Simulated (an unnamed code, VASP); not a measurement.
## SrCl2 in VASP and in the unnamed code

```
Sr Cl
1.0
     0.00000    3.48550    3.48550
     3.48550    0.00000    3.48550
     3.48550    3.48550    0.00000
Sr Cl
1 2
Direct
  0.00000 0.00000 0.00000
  0.25000 0.25000 0.25000
  0.75000 0.75000 0.75000
```

Alike in both runs: task single point; functional PBE; k mesh 4 × 4 × 4; collinear spin.

|  | VASP | unnamed code |
| --- | --- | --- |
| version | VASP 6.6.1 | unnamed code |
| potentials or method | VASP PAW PBE potentials, release 64 (Sr_sv, Cl) | scalar-relativistic, plane waves, PAW |
| plane-wave cutoff (eV) | 500 | 420 |
| occupations | fermi-dirac, width 0.025852 eV | fermi-dirac |
| valence electrons in the cell | 24 | 24 |

The unnamed code gave:

* gap on the k mesh at the Fermi level (eV): 5.35
* least direct gap on the mesh (eV): 5.51
* pressure (GPa): 1.1
* net moment per atom (μB): 0.00

Task: Which values does VASP return?

Result: gap on the k mesh at the Fermi level (eV): 5.35; least direct gap on the mesh (eV): 5.50; pressure (GPa): 1.2; net moment per atom (μB): 0.00.

The unnamed code's warnings: seeded moment not kept.

Run times:

|  | VASP | unnamed code |
| --- | --- | --- |
| wall time | not given | 10 s |
| run on | 1 core | 1 thread |
| processor | Intel Xeon 8259CL | not recorded |
| launch command | `mpirun -np 1 vasp_std > vasp.out` | `dft run input.yaml --threads 1 --pin off --max-ram 1331MiB --backend cpu --events-out ev --progress --plain --runs-dir out` |

Each time is that of a single run on a shared host, so it is rough. A time includes anything else that the run computed. The unnamed code was a development build. These times show the scale of the cost.
